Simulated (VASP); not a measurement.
Set up this calculation in VASP 6.6.1, as the native input.

```
Task                   : single point
Functional             : PBEsol
Potentials or basis    : VASP PAW PBE potentials, release 64 (Cm, C)
Cutoff                 : 520 eV
k mesh                 : 10 × 10 × 10
Occupations            : gaussian, width 0.05 eV
Spin                   : collinear spin
Starting moments       : [6.0, 0.0] μB
Dipole correction      : no
Further INCAR settings : ALGO = Normal; EDIFF = 1e-06; NBANDS = 22
```

The structure of CmC lies in POSCAR:

```
CmC
1.0
    3.1431229832      0.0000000000      0.0000000000
    0.0000000000      3.1431229832      0.0000000000
    0.0000000000      0.0000000000      3.1431229832
Cm C
1 1
Direct
    0.0000000000      0.0000000000      0.0000000000
    0.5000000000      0.5000000000      0.5000000000
```

These files were run (other wordings do the same):

INCAR

```
  PREC = Accurate
  ENCUT = 520
  EDIFF = 1E-6
  ISMEAR = 0
  SIGMA = 0.05
  LREAL = False
  LASPH = True
  NELM = 150
  ALGO = Normal
  ISIF = 2
  LWAVE = False
  LCHARG = False
  ISPIN = 2
  MAGMOM = 6 0
  LORBIT = 11
  LMAXMIX = 6
  GGA = PS
  NBANDS = 22
```

KPOINTS

```
regular mesh
0
Gamma
  10 10 10
```

Potentials or basis: VASP PAW PBE potentials, release 64 (Cm, C).

Run with:

```console
$ cat potpaw_PBE.64/Cm/POTCAR potpaw_PBE.64/C/POTCAR > POTCAR
$ mpirun -np 1 vasp_std > vasp.out
```

Results of the run:

```json
{"Pressure": "-12.6 GPa", "Band gap on the k mesh": "zero (filled and empty bands overlap)", "Net moment": "6.04 μB per cell", "Site moments": "Cm +6.45; C -0.38 μB", "Valence electrons inside the program's atomic spheres": "Cm 16.37; C 2.19"}
```

Caveat: the magnetic or orbital state may not be the lowest; the cell stands under tension; the PAW data sets were made with another functional, which shifts forces and pressure a little; spin-orbit coupling is left out, which moves the levels of the heavy elements.

Wall time 89 s on 1 thread of Intel(R) Xeon(R) Platinum 8259CL CPU @ 2.50GHz (Skylake/Cascade Lake), on a shared host, peak memory 0.21 GiB.
